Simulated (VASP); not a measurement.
Here is a VASP 6.6.1 calculation.

File INCAR:

```
PREC     = Accurate       # precision mode
ENCUT    = 400            # plane-wave cutoff, eV
EDIFF    = 1E-6           # SCF threshold, eV
ISMEAR   = -1             # smearing method
SIGMA    = 0.05           # smearing width, eV
LREAL    = F              # projectors in reciprocal space
LASPH    = T              # aspherical terms in the spheres
NELM     = 120            # most SCF steps
ALGO     = Normal         # electronic algorithm
ISIF     = 2              # what is computed and relaxed
LWAVE    = F              # write WAVECAR
LCHARG   = F              # write CHGCAR
GGA      = PS             # functional
NBANDS   = 36             # bands
GGA_COMPAT= F
```

File KPOINTS:

```
regular mesh
0
Gamma
  6 6 3
```

The input POSCAR:

```
InAs
1.0
    3.0436690000     -3.0436690000      0.0000000000
    0.0000000000      3.0436690000     -3.0436690000
    6.0873370000      6.0873370000      6.0873370000
In As
3 3
Direct
    0.0000000000      0.0000000000      0.0000000000
    0.3333330000      0.6666670000      0.3333330000
    0.6666670000      0.3333330000      0.6666670000
    0.0000000000      0.0000000000      0.2500000000
    0.3333330000      0.6666670000      0.5833330000
    0.6666670000      0.3333330000      0.9166670000
```

Potentials or basis: VASP PAW PBE potentials, release 64 (In_d, As).

Launch:

```console
$ cat potpaw_PBE.64/In_d/POTCAR potpaw_PBE.64/As/POTCAR > POTCAR
$ mpirun -np 1 vasp_std > vasp.out
```

**Question.** What does it give for the pressure?

**Answer.** 0.1 GPa.

**Question.** What does it give for the band gap on the k mesh?

**Answer.** Zero (filled and empty bands touch).

Forces on the atoms (eV/Å):
```
In  -0.001 -0.001 -0.001
In  -0.001 -0.001 -0.001
In  -0.001 -0.001 -0.001
As   0.001  0.001  0.001
As   0.001  0.001  0.001
As   0.001  0.001  0.001
```

Caveat: the PAW data sets were made with another functional, which shifts forces and pressure a little; spin-orbit coupling is left out, which moves the levels of the heavy elements.

The PBEsol single point behind this (6 atoms in its input) took 82 s of wall time on one MPI rank of AMD EPYC 9R45 (Zen 5). The host was shared with other jobs.
